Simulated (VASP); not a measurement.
# Ga2O (Amm2) in VASP: further runs, part 2 of 2

VASP 6.6.1.

### Step 3. Relaxation of cell and atoms, PBE

This run uses another cell than the first one, of 15.96 Å³/atom, 0.890 times its volume.

Input file INCAR:

```
ALGO     = Normal         # electronic algorithm
EDIFF    = 1E-6           # SCF threshold, eV
EDIFFG   = -0.08          # ionic threshold
ENCUT    = 600            # plane-wave cutoff, eV
GGA      = PE             # functional
IBRION   = 2              # ionic algorithm
ISIF     = 3              # what is computed and relaxed
ISMEAR   = 0              # smearing method
LASPH    = T              # aspherical terms in the spheres
LCHARG   = F              # write CHGCAR
LREAL    = F              # projectors in reciprocal space
LWAVE    = F              # write WAVECAR
NELM     = 80             # most SCF steps
NSW      = 36             # ionic steps
PREC     = Accurate       # precision mode
SIGMA    = 0.15           # smearing width, eV
```

Input file KPOINTS:

```
k-points
0
Gamma
  4 4 4
```

Input file POSCAR:

```
Ga2O
1.0
    4.0207366300      0.0000000000      0.0000000000
    0.0000000000      3.1831458900      1.8707900200
    0.0000000000     -3.1831458900      1.8707900200
Ga O
2 1
Direct
    0.5000000000      0.4646668000      0.9645375800
    0.5000000000      0.9645375800      0.4646668000
    0.0000000000      0.2342529600      0.2342529600
```

Potentials or basis: VASP PAW PBE potentials, release 64 (Ga_d, O).

Launch:

```sh
$ cat potpaw_PBE.64/Ga_d/POTCAR potpaw_PBE.64/O/POTCAR > POTCAR
$ mpirun -np 1 vasp_std > vasp.out
```

OUTCAR:

```text
EDIFF = 1E-6
   EDIFFG = -0.08
   ENCUT = 600
   GGA = PE
   IBRION = 2
   ISIF = 3
   ISMEAR = 0
   LASPH = T
   LREAL = F
   NELM = 80
   NSW = 36
   PREC = Accurate

 ion  position               nearest neighbor table
   1  0.500  0.465  0.965-   2 1.87   2 1.87
   2  0.500  0.965  0.465-   1 1.87   1 1.87
   3  0.000  0.234  0.234-

  LATTYP: Found a base centered orthorhombic cell.
 ALAT       =     3.7415800400
 B/A-ratio  =     1.7014982205
 C/A-ratio  =     1.0746092792

  Lattice vectors:

 A1 = (   0.0000000000,   3.1831458900,   1.8707900200)
 A2 = (   0.0000000000,  -3.1831458900,   1.8707900200)
 A3 = (   4.0207366300,   0.0000000000,   0.0000000000)

[... 180 lines left out ...]
  -------------------------------------------------------------------------------------
  Total       -7.2471417     -2.4249444     49.2360108      0.0000000      0.0000000      0.0000000
  in kB     -242.4711806    -81.1325545   1647.3133976      0.0000000      0.0000000      0.0000000
  external PRESSURE =     441.2365542 kB  Pullay stress =       0.0000000 kB
[... 1075 lines left out ...]
     19       6.7891      0.00000
     20      10.1323      0.00000

[... ionic steps 4 to 18 ...]

--------------------------------------- Ionic step       19  -------------------------------------------

 number of electron      31.9999982 magnetization

------------------------ aborting loop because EDIFF is reached ----------------------------------------
[... 69 lines left out ...]
--------------------------------------- Ionic step       21  -------------------------------------------

 number of electron      32.0000026 magnetization

 Free energy of the ion-electron system (eV)
  ---------------------------------------------------
  ext. energy  EPLUGINS =         0.00000000
  ---------------------------------------------------
  free energy    TOTEN  =       -13.06041394 eV

  energy without entropy =      -13.05259798  energy(sigma->0) =      -13.05650596

 E-fermi :   4.1268     XC(G=0):  -9.7666

 val. band max:        4.1210357880   @ k =   0.2500  -0.2500   0.2500
 cond. band min:       4.2693227136   @ k =   0.5000   0.5000  -0.0000
 fundamental gap:      0.1482869256
 Fermi energy:         4.1267928279
[... 511 lines left out ...]
  FREE ENERGIE OF THE ION-ELECTRON SYSTEM (eV)
  ---------------------------------------------------
  free  energy   TOTEN  =       -13.0604139403 eV

  energy  without entropy=      -13.0525979819  energy(sigma->0) =      -13.05650596

 reached required accuracy - stopping structural energy minimisation
```

Wall time 5.1 min (1 thread of AMD EPYC 7R13 (Zen 3), shared host); peak memory 0.16 GiB.

Results:

```
Free energy                            : -13.0604 eV
Relaxed volume                         : 17.73 Å³/atom
Relaxed cell                           : a = 2.887 Å, b = 4.666 Å, c = 4.666 Å, α = 122.19°, β = 90.00°, γ = 90.00°
Space group after relaxing (to 0.05 Å) : Amm2 (No. 38)
Energy gained by relaxing              : 2369.0 meV/atom
Ionic steps                            : 21
Pressure after relaxing                : -0.4 GPa
Largest force after relaxing           : 0.067 eV/Å
Band gap on the k mesh                 : zero (band 16 reaches 4.54 eV, above the bottom of band 17 at 3.21 eV)
```

Forces on the atoms (eV/Å):
```
Ga   0.000  0.020 -0.034
Ga   0.000 -0.020 -0.034
O    0.000  0.000  0.067
```

Step by step:
```
step  energy change (eV)  largest force (eV/Å)  pressure (GPa)  volume (Å³)
   1              0.0000                1.1508           44.12        47.89
   2             -4.1300                0.7632          -18.58        72.85
   3             -5.5700                1.1657          -10.70        61.43
   4             -5.5747                1.1600          -10.91        61.68
   5             -6.4109                0.3267           -3.82        51.90
   6             -6.4612                0.1432           -0.66        49.82
   7             -6.4623                0.1843           -0.23        49.55
   8             -6.5703                0.1281            0.92        48.62
   9             -6.6266                0.4220            2.69        47.35
  10             -6.6934                0.6207            0.28        48.93
  11             -6.7143                0.7560           -1.43        50.39
  12             -6.7592                0.4587           -0.27        50.74
  13             -6.7748                0.1134            1.00        51.03
  14             -6.8295                0.0821            0.73        51.64
  15             -6.9773                0.2546            0.13        53.32
  16             -6.8870                1.7341           -0.10        56.06
  17             -6.9991                0.9222            0.44        54.48
  18             -7.0733                0.3245           -2.44        55.46
  19             -7.0760                0.2150           -2.97        55.65
  20             -7.1015                0.1107           -1.49        54.19
  21             -7.1071                0.0672           -0.36        53.20
```

Final structure:
```
Ga O
1.0
     2.88733    0.00000    0.00000
     0.00000    4.08498    2.25530
     0.00000   -4.08498    2.25530
Ga O
2 1
Cartesian
  1.4437 1.4849 1.0189
  1.4437 -1.4849 1.0189
  0.0000 0.0000 0.9549
```

Levels at points of the mesh, in eV from the Fermi level:
| k point | band 12 | band 13 | band 14 | band 15 | band 16 | band 17 | band 18 | band 19 | band 20 |
| --- | --- | --- | --- | --- | --- | --- | --- | --- | --- |
| (0.00, 0.00, 0.00) | -8.05 | -7.23 | -4.24 | -4.00 | -1.40 | 1.08 | 4.35 | 4.68 | 5.70 |
| (0.50, 0.00, 0.00) | -8.94 | -5.68 | -3.47 | -3.19 | -1.74 | 1.22 | 1.32 | 4.97 | 6.09 |
| (0.00, 0.50, 0.00) | -8.78 | -6.29 | -5.22 | -3.95 | -2.40 | 1.76 | 4.31 | 7.34 | 8.38 |
| (0.50, 0.50, 0.00) | -8.41 | -6.13 | -3.89 | -3.66 | -2.26 | 0.14 | 2.28 | 3.12 | 6.36 |
| (0.00, 0.50, 0.50) | -10.01 | -5.06 | -3.92 | -3.22 | -1.07 | -0.06 | 0.22 | 7.34 | 7.77 |
| (0.50, 0.50, 0.50) | -8.17 | -6.65 | -5.44 | -3.52 | 0.41 | 1.11 | 3.62 | 3.96 | 4.57 |

Caveat: the k points lie up to 0.54 Å⁻¹ apart in the final cell; the relaxation stopped at a loose force limit of 0.08 eV/Å, so its end isn't a converged minimum.
